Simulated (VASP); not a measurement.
# Si3H2C2 in VASP: notebook, part 2 of 3

VASP 6.6.1. Earlier steps stand in the parts before.

## 4. Single point, LDA

INCAR reads:

```
SYSTEM = Si3H2C2
ALGO = Normal ; DIPOL = 0.5 0.5 0.338
EDIFF = 1E-6 ; ENCUT = 520
IDIPOL = 3 ; ISIF = 2
ISMEAR = 0 ; LASPH = .True.
LCHARG = .False. ; LDIPOL = .True.
LREAL = Auto ; LWAVE = .False.
NBANDS = 64 ; NELM = 60
PREC = Accurate ; SIGMA = 0.05
```

KPOINTS reads:

```
k-points
0
Gamma
  4 4 1
  0 0 0
```

POSCAR reads:

```
Si3H2C2
1.0
    6.1223116280      0.0000000000      0.0000000000
    0.0000000000      6.1223116280      0.0000000000
    0.0000000000      0.0000000000     18.0336064671
Si C H
12 8 8
Direct
    0.2500000000      0.2500000000      0.2691906584
    0.2500000000      0.7500000000      0.2691906584
    0.7500000000      0.2500000000      0.2691906584
    0.7500000000      0.7500000000      0.2691906584
    0.4990316679      0.5021591869      0.3918433647
    0.4990316679     -0.0021591869      0.3918433647
    0.0009686342      0.5021591925      0.3918434182
    0.0009686342     -0.0021591925      0.3918434182
    0.7500010155      0.7500000000      0.5119258144
    0.7500006253      0.2500000000      0.5122985257
    0.2500002268      0.7500000000      0.5231465148
    0.2499997934      0.2500000000      0.5120561097
    0.7500000000      0.5000000000      0.3292053881
    0.7500000000      0.0000000000      0.3292053881
    0.2500000000      0.5000000000      0.3292053881
    0.2500000000      0.0000000000      0.3292053881
    0.0040155401      0.7500000000      0.4508940485
    0.0002948582      0.2500000000      0.4483875265
    0.4959858972      0.7500000000      0.4508942479
    0.4997057355      0.2500000000      0.4483877784
    0.1018236707      0.2500000000      0.2043633518
    0.3981348503      0.2500000000      0.2043580857
    0.3981348503      0.7500000000      0.2043580857
    0.1018236707      0.7500000000      0.2043633518
    0.6018651497      0.2500000000      0.2043580857
    0.8981763293      0.2500000000      0.2043633518
    0.8981763293      0.7500000000      0.2043633518
    0.6018651497      0.7500000000      0.2043580857
```

Command:

```
cat potpaw_LDA.64/Si/POTCAR potpaw_LDA.64/C/POTCAR potpaw_LDA.64/H/POTCAR > POTCAR
mpirun -np 1 vasp_std > vasp.out
```

Wall time 28 min (1 thread of Intel Xeon 8259CL, shared host); peak memory 0.61 GiB.

It converged, with:

| Item | Value |
| --- | --- |
| Free energy | -169.8272 eV |
| Largest force | 1.293 eV/Å |
| Band gap on the k mesh | zero (bands 44 and 45 overlap by 1.25 eV) |

Forces on the atoms (eV/Å):
```
Si   0.001  0.000  1.293
Si   0.001  0.000  1.265
Si  -0.001  0.000  1.285
Si  -0.001  0.000  1.231
Si  -0.006 -0.005  0.017
Si  -0.006  0.005  0.017
Si   0.006 -0.005  0.017
Si   0.006  0.005  0.017
Si   0.000  0.000  0.040
Si   0.000  0.000  0.029
Si   0.000  0.000 -1.268
Si   0.000  0.000  0.144
C    0.000  0.126 -0.927
C    0.000 -0.126 -0.927
C    0.000  0.052 -1.117
C    0.000 -0.052 -1.117
C   -0.002  0.000 -0.015
C   -0.002  0.000  0.004
C    0.002  0.000 -0.015
C    0.002  0.000  0.004
H    0.016  0.000  0.004
H   -0.015  0.000  0.003
H   -0.006  0.000 -0.001
H    0.007  0.000 -0.001
H    0.010  0.000  0.011
H   -0.011  0.000  0.012
H   -0.009  0.000 -0.004
H    0.008  0.000 -0.005
```

Levels at points of the mesh, in eV from the Fermi level:
```tsv
k point	band 42	band 43	band 44	band 45	band 46	band 47
(0.00, 0.00, 0.00)	-0.89	-0.23	-0.12	-0.04	0.89	1.04
(0.50, 0.00, 0.00)	-1.17	-1.01	-0.95	-0.18	0.00	1.48
(0.00, 0.50, 0.00)	-1.19	0.88	0.90	1.00	1.00	1.18
(0.50, 0.50, 0.00)	-1.21	-1.12	-1.05	1.52	1.64	1.68
```

## 5. Single point, LDA

INCAR reads:

```
SYSTEM = Si3H2C2
ALGO = Normal
DIPOL = 0.5 0.5 0.335
EDIFF = 1E-6
ENCUT = 520
IDIPOL = 3
ISIF = 2
ISMEAR = 0
LASPH = .TRUE.
LCHARG = .FALSE.
LDIPOL = .TRUE.
LREAL = Auto
LWAVE = .FALSE.
NBANDS = 64
NELM = 100
PREC = Accurate
SIGMA = 0.05
```

KPOINTS reads:

```
k-points
0
G
  4 4 1
  0 0 0
```

POSCAR reads:

```
Si3H2C2
1.0
    6.1223116280      0.0000000000      0.0000000000
    0.0000000000      6.1223116280      0.0000000000
    0.0000000000      0.0000000000     18.0336064671
Si C H
12 8 8
Direct
    0.2500000000      0.2500000000      0.2691906584
    0.2500000000      0.7500000000      0.2691906584
    0.7500000000      0.2500000000      0.2691906584
    0.7500000000      0.7500000000      0.2691906584
    0.5022716087      0.5052544339      0.3886879381
    0.5022716087     -0.0052544339      0.3886879381
   -0.0022719616      0.5052543269      0.3886879367
   -0.0022719616     -0.0052543269      0.3886879367
    0.7500001823      0.7500000000      0.5114458166
    0.7500008792      0.2500000000      0.5123711568
    0.2499992528      0.7500000000      0.5120561097
    0.2499998419      0.2500000000      0.4887662592
    0.7500000000      0.5000000000      0.3292053881
    0.7500000000      0.0000000000      0.3292053881
    0.2500000000      0.5000000000      0.3292053881
    0.2500000000      0.0000000000      0.3292053881
   -0.0007569539      0.7500000000      0.4471308221
   -0.0116603651      0.2500000000      0.4420325396
    0.5007560427      0.7500000000      0.4471312064
    0.5116604445      0.2500000000      0.4420328974
    0.1018236707      0.2500000000      0.2043633518
    0.3981348503      0.2500000000      0.2043580857
    0.3981348503      0.7500000000      0.2043580857
    0.1018236707      0.7500000000      0.2043633518
    0.6018651497      0.2500000000      0.2043580857
    0.8981763293      0.2500000000      0.2043633518
    0.8981763293      0.7500000000      0.2043633518
    0.6018651497      0.7500000000      0.2043580857
```

Potentials or basis: VASP PAW LDA potentials, release 64 (Si, C, H).

Command:

```
cat potpaw_LDA.64/Si/POTCAR potpaw_LDA.64/C/POTCAR potpaw_LDA.64/H/POTCAR > POTCAR
mpirun -np 1 vasp_std > vasp.out
```

OUTCAR:

```text
SYSTEM = Si3H2C2
   EDIFF = 1E-6
   ENCUT = 520
   ISIF = 2
   ISMEAR = 0
   LASPH = .TRUE.
   LREAL = Auto
   NELM = 100
   PREC = Accurate

 ion  position               nearest neighbor table
   1  0.250  0.250  0.269-  22 1.48  21 1.48  15 1.87  16 1.87   2 3.06   3 3.06   2 3.06   3 3.06
                             5 3.08   6 3.08   7 3.08   8 3.08
   2  0.250  0.750  0.269-  23 1.48  24 1.48  15 1.87  16 1.87   5 3.05   6 3.05   7 3.05   8 3.05
                             1 3.06   4 3.06   1 3.06   4 3.06
   3  0.750  0.250  0.269-  25 1.48  26 1.48  13 1.87  14 1.87   1 3.06   4 3.06   4 3.06   1 3.06
                             7 3.06   8 3.06   5 3.06   6 3.06
   4  0.750  0.750  0.269-  28 1.48  27 1.48  13 1.87  14 1.87   7 3.03   8 3.03   5 3.03   6 3.03
                             2 3.06   3 3.06   3 3.06   2 3.06
   5  0.502  0.505  0.389-  19 1.83  20 1.84  13 1.86  15 1.88  12 2.84   6 3.00   4 3.03   7 3.03
                             2 3.05   3 3.06   9 3.07   1 3.08   7 3.09  11 3.10  10 3.12   6 3.13
   6  0.502  0.995  0.389-  19 1.83  20 1.84  14 1.86  16 1.88  12 2.84   5 3.00   4 3.03   8 3.03
                             2 3.05   3 3.06   9 3.07   1 3.08   8 3.09  11 3.10  10 3.12   5 3.13
   7  0.998  0.505  0.389-  17 1.83  18 1.84  13 1.86  15 1.88  12 2.84   8 3.00   4 3.03   5 3.03
                             2 3.05   3 3.06   9 3.07   1 3.08   5 3.09  11 3.10  10 3.12   8 3.13
   8  0.998  0.995  0.389-  17 1.83  18 1.84  14 1.86  16 1.88  12 2.84   7 3.00   4 3.03   6 3.03
[... 797 lines left out ...]
  Direction    XX          YY          ZZ          XY          YZ          ZX
  --------------------------------------------------------------------------------------
  -------------------------------------------------------------------------------------
  Total       39.8455956    -13.5385655      2.5732115      0.0000000      0.0000000     -0.0000232
  in kB       94.4446702    -32.0900049      6.0991963      0.0000000      0.0000000     -0.0000551
  external PRESSURE =      22.8179539 kB  Pullay stress =       0.0000000 kB

 VOLUME and BASIS-vectors are now :
 -----------------------------------------------------------------------------
  energy-cutoff  :      520.00
  volume of cell :      675.95
      direct lattice vectors                 reciprocal lattice vectors
     6.122311628  0.000000000  0.000000000     0.163336998  0.000000000  0.000000000
     0.000000000  6.122311628  0.000000000     0.000000000  0.163336998  0.000000000
     0.000000000  0.000000000 18.033606467     0.000000000  0.000000000  0.055452025

 POSITION                                       TOTAL-FORCE (eV/Angst)
 -----------------------------------------------------------------------------------
      1.53058      1.53058      4.85448         0.000960      0.000000      1.111937
      1.53058      4.59173      4.85448         0.000943      0.000000      1.069157
      4.59173      1.53058      4.85448        -0.000952      0.000000      1.188081
      4.59173      4.59173      4.85448        -0.000931      0.000000      1.060249
      3.07506      3.09333      7.00945         0.005108     -0.001315      0.005214
      3.07506      6.09014      7.00945         0.005108      0.001315      0.005214
[... 20 lines left out ...]
      5.49892      4.59173      3.68541         0.000681      0.000000     -0.026708
      3.68481      4.59173      3.68531        -0.002200      0.000000     -0.027269
 -----------------------------------------------------------------------------------
    total drift:                               -0.000007     -0.000000     -0.083828

  FREE ENERGIE OF THE ION-ELECTRON SYSTEM (eV)
  ---------------------------------------------------
  free  energy   TOTEN  =      -169.3443283494 eV

  energy  without entropy=     -169.3312275599  energy(sigma->0) =     -169.33777795

 vacuum level on the upper side and lower side of the slab         6.032         3.678
```

stdout:

```text
POSCAR found type information on POSCAR SiC H
 POSCAR found :  3 types and      28 ions
 scaLAPACK will be used
 LDA part: xc-table for (Slater(with rela. corr.)+CA(PZ))
 , standard interpolation
 POSCAR, INCAR and KPOINTS ok, starting setup
 FFT: planning ... GRIDC
 FFT: planning ... GRID_SOFT
 FFT: planning ... GRID
 WAVECAR not read
 entering main loop
```

It took 30 min on 1 thread of Intel Xeon 8259CL, shared host; peak memory 0.61 GiB.

What came out:

```
Free energy            : -169.3443 eV
Largest force          : 2.884 eV/Å
Band gap on the k mesh : zero (bands 44 and 45 overlap by 1.20 eV)
```

Forces in eV/Å, atoms in the order of the input:
```
Si   0.001  0.000  1.112
Si   0.001  0.000  1.069
Si  -0.001  0.000  1.188
Si  -0.001  0.000  1.060
Si   0.005 -0.001  0.005
Si   0.005  0.001  0.005
Si  -0.005 -0.001  0.005
Si  -0.005  0.001  0.005
Si   0.000  0.000  0.022
Si   0.000  0.000  0.013
Si   0.000  0.000 -0.347
Si   0.000  0.000  2.884
C    0.000  0.273 -2.028
C    0.000 -0.273 -2.028
C    0.000  0.076 -1.472
C    0.000 -0.076 -1.472
C    0.006  0.000  0.016
C   -0.003  0.000  0.006
C   -0.006  0.000  0.016
C    0.003  0.000  0.006
H    0.009  0.000  0.000
H   -0.008  0.000 -0.001
H    0.013  0.000 -0.010
H   -0.012  0.000 -0.009
H    0.007  0.000  0.004
H   -0.009  0.000  0.004
H    0.001  0.000 -0.027
H   -0.002  0.000 -0.027
```

Levels at points of the mesh, in eV from the Fermi level:
| k point | band 42 | band 43 | band 44 | band 45 | band 46 | band 47 |
| --- | --- | --- | --- | --- | --- | --- |
| (0.00, 0.00, 0.00) | -0.71 | -0.20 | -0.15 | 0.15 | 0.83 | 1.00 |
| (0.50, 0.00, 0.00) | -1.04 | -1.04 | -0.90 | -0.18 | 0.12 | 1.47 |
| (0.00, 0.50, 0.00) | -0.95 | 0.76 | 0.82 | 0.85 | 0.94 | 0.95 |
| (0.50, 0.50, 0.00) | -1.21 | -1.02 | -0.81 | 1.20 | 1.54 | 1.62 |

## 6. Single point, LDA

INCAR reads:

```
ALGO = Normal
DIPOL = 0.5 0.5 0.337
EDIFF = 1E-6
ENCUT = 520
IDIPOL = 3
ISIF = 2
ISMEAR = 0
LASPH = T
LCHARG = F
LDIPOL = T
LREAL = Auto
LWAVE = F
NBANDS = 64
NELM = 60
PREC = Accurate
SIGMA = 0.05
```

KPOINTS reads:

```
k-points
0
Gamma
  4 4 1
```

POSCAR reads:

```
Si3H2C2
1.0
    6.1223116280      0.0000000000      0.0000000000
    0.0000000000      6.1223116280      0.0000000000
    0.0000000000      0.0000000000     18.0336064671
Si C H
12 8 8
Direct
    0.2500000000      0.2500000000      0.2691906584
    0.2500000000      0.7500000000      0.2691906584
    0.7500000000      0.2500000000      0.2691906584
    0.7500000000      0.7500000000      0.2691906584
    0.5019924813      0.5126101618      0.3907101205
    0.5019924813     -0.0126101618      0.3907101205
   -0.0019925375      0.5126100156      0.3907101088
   -0.0019925375     -0.0126100156      0.3907101088
    0.7500003218      0.7500000000      0.5125570982
    0.7500014224      0.2500000000      0.5139195306
    0.2499998007      0.7500000000      0.5453273249
    0.2500003424      0.2500000000      0.4776758541
    0.7500000000      0.5000000000      0.3292053881
    0.7500000000      0.0000000000      0.3292053881
    0.2500000000      0.5000000000      0.3292053881
    0.2500000000      0.0000000000      0.3292053881
    0.0043019834      0.7500000000      0.4536233028
   -0.0183888638      0.2500000000      0.4408777970
    0.4956977111      0.7500000000      0.4536235590
    0.5183899001      0.2500000000      0.4408782671
    0.1018236707      0.2500000000      0.2043633518
    0.3981348503      0.2500000000      0.2043580857
    0.3981348503      0.7500000000      0.2043580857
    0.1018236707      0.7500000000      0.2043633518
    0.6018651497      0.2500000000      0.2043580857
    0.8981763293      0.2500000000      0.2043633518
    0.8981763293      0.7500000000      0.2043633518
    0.6018651497      0.7500000000      0.2043580857
```

Potentials or basis: VASP PAW LDA potentials, release 64 (Si, C, H).

Command:

```
cat potpaw_LDA.64/Si/POTCAR potpaw_LDA.64/C/POTCAR potpaw_LDA.64/H/POTCAR > POTCAR
mpirun -np 1 vasp_std > vasp.out
```

OUTCAR:

```text
EDIFF = 1E-6
   ENCUT = 520
   ISIF = 2
   ISMEAR = 0
   LASPH = T
   LREAL = Auto
   NELM = 60
   PREC = Accurate

 ion  position               nearest neighbor table
   1  0.250  0.250  0.269-  22 1.48  21 1.48  15 1.87  16 1.87   2 3.06   3 3.06   2 3.06   3 3.06
                             7 3.13   8 3.13   5 3.13   6 3.13
   2  0.250  0.750  0.269-  23 1.48  24 1.48  15 1.87  16 1.87   5 3.05   6 3.05   7 3.05   8 3.05
                             1 3.06   4 3.06   1 3.06   4 3.06
   3  0.750  0.250  0.269-  25 1.48  26 1.48  13 1.87  14 1.87   1 3.06   4 3.06   4 3.06   1 3.06
                             7 3.11   8 3.11   5 3.11   6 3.11
   4  0.750  0.750  0.269-  28 1.48  27 1.48  13 1.87  14 1.87   5 3.04   6 3.04   7 3.04   8 3.04
                             2 3.06   3 3.06   3 3.06   2 3.06
   5  0.502  0.513  0.391-  19 1.84  20 1.85  13 1.88  15 1.90  12 2.72   6 2.91   4 3.04   7 3.04
                             9 3.04   2 3.05   7 3.09   3 3.11   1 3.13  10 3.13
[... 812 lines left out ...]
      direct lattice vectors                 reciprocal lattice vectors
     6.122311628  0.000000000  0.000000000     0.163336998  0.000000000  0.000000000
     0.000000000  6.122311628  0.000000000     0.000000000  0.163336998  0.000000000
     0.000000000  0.000000000 18.033606467     0.000000000  0.000000000  0.055452025

 POSITION                                       TOTAL-FORCE (eV/Angst)
 -----------------------------------------------------------------------------------
      1.53058      1.53058      4.85448         0.000957      0.000000      1.174130
      1.53058      4.59173      4.85448         0.000921      0.000000      1.068135
      4.59173      1.53058      4.85448        -0.000963      0.000000      1.330550
      4.59173      4.59173      4.85448        -0.000908      0.000000      1.032490
      3.07335      3.13836      7.04591         0.000675     -0.011659     -0.005379
      3.07335      6.04511      7.04591         0.000675      0.011659     -0.005379
[... 20 lines left out ...]
      5.49892      4.59173      3.68541         0.004744      0.000000     -0.033979
      3.68481      4.59173      3.68531        -0.006281      0.000000     -0.034539
 -----------------------------------------------------------------------------------
    total drift:                               -0.000001     -0.000000     -0.073416

  FREE ENERGIE OF THE ION-ELECTRON SYSTEM (eV)
  ---------------------------------------------------
  free  energy   TOTEN  =      -167.4412265470 eV

  energy  without entropy=     -167.4320203061  energy(sigma->0) =     -167.43662343

 vacuum level on the upper side and lower side of the slab         5.839         3.739
```

OSZICAR:

```text
N       E                     dE             d eps       ncg     rms          rms(c)
DAV:   1     0.494697198323E+03    0.49470E+03   -0.33226E+04  1152   0.108E+03
DAV:   2    -0.105500111607E+03   -0.60020E+03   -0.57001E+03  1568   0.225E+02
DAV:   3    -0.183610764729E+03   -0.78111E+02   -0.76703E+02  1448   0.794E+01
[... 17 lines left out ...]
DAV:  21    -0.167441163017E+03   -0.56034E-04   -0.34211E-06  1248   0.492E-03    0.239E-03
DAV:  22    -0.167441197565E+03   -0.34549E-04   -0.23894E-06  1088   0.382E-03    0.151E-03
DAV:  23    -0.167441215592E+03   -0.18027E-04   -0.13589E-06  1128   0.251E-03    0.968E-04
DAV:  24    -0.167441224711E+03   -0.91189E-05   -0.10058E-06  1056   0.191E-03    0.413E-04
DAV:  25    -0.167441226107E+03   -0.13963E-05   -0.15593E-07  1000   0.949E-04    0.259E-04
DAV:  26    -0.167441226547E+03   -0.43967E-06   -0.34709E-08   976   0.476E-04
   1 F= -.16744123E+03 E0= -.16743662E+03  d E =-.920624E-02
```

It took 23 min on 1 thread of Intel Xeon 6975P-C (Granite Rapids), shared host; peak memory 0.64 GiB.

Results:

* Free energy: -167.4412 eV
* Largest force: 3.942 eV/Å
* Band gap on the k mesh: zero (bands 44 and 45 overlap by 1.07 eV)

Forces on the atoms (eV/Å):
```
Si   0.001  0.000  1.174
Si   0.001  0.000  1.068
Si  -0.001  0.000  1.331
Si  -0.001  0.000  1.032
Si   0.001 -0.012 -0.005
Si   0.001  0.012 -0.005
Si  -0.001 -0.012 -0.005
Si  -0.001  0.012 -0.005
Si   0.000  0.000  0.011
Si   0.000  0.000  0.020
Si   0.000  0.000 -3.298
Si   0.000  0.000  3.942
C    0.000  0.660 -1.596
C    0.000 -0.660 -1.596
C    0.000  0.219 -1.101
C    0.000 -0.219 -1.101
C    0.014  0.000  0.026
C   -0.028  0.000  0.022
C   -0.014  0.000  0.026
C    0.028  0.000  0.022
H    0.027  0.000  0.019
H   -0.026  0.000  0.019
H    0.023  0.000 -0.005
H   -0.021  0.000 -0.004
H    0.013  0.000  0.039
H   -0.015  0.000  0.040
H    0.005  0.000 -0.034
H   -0.006  0.000 -0.035
```

(Continued in part 3 of 3.)
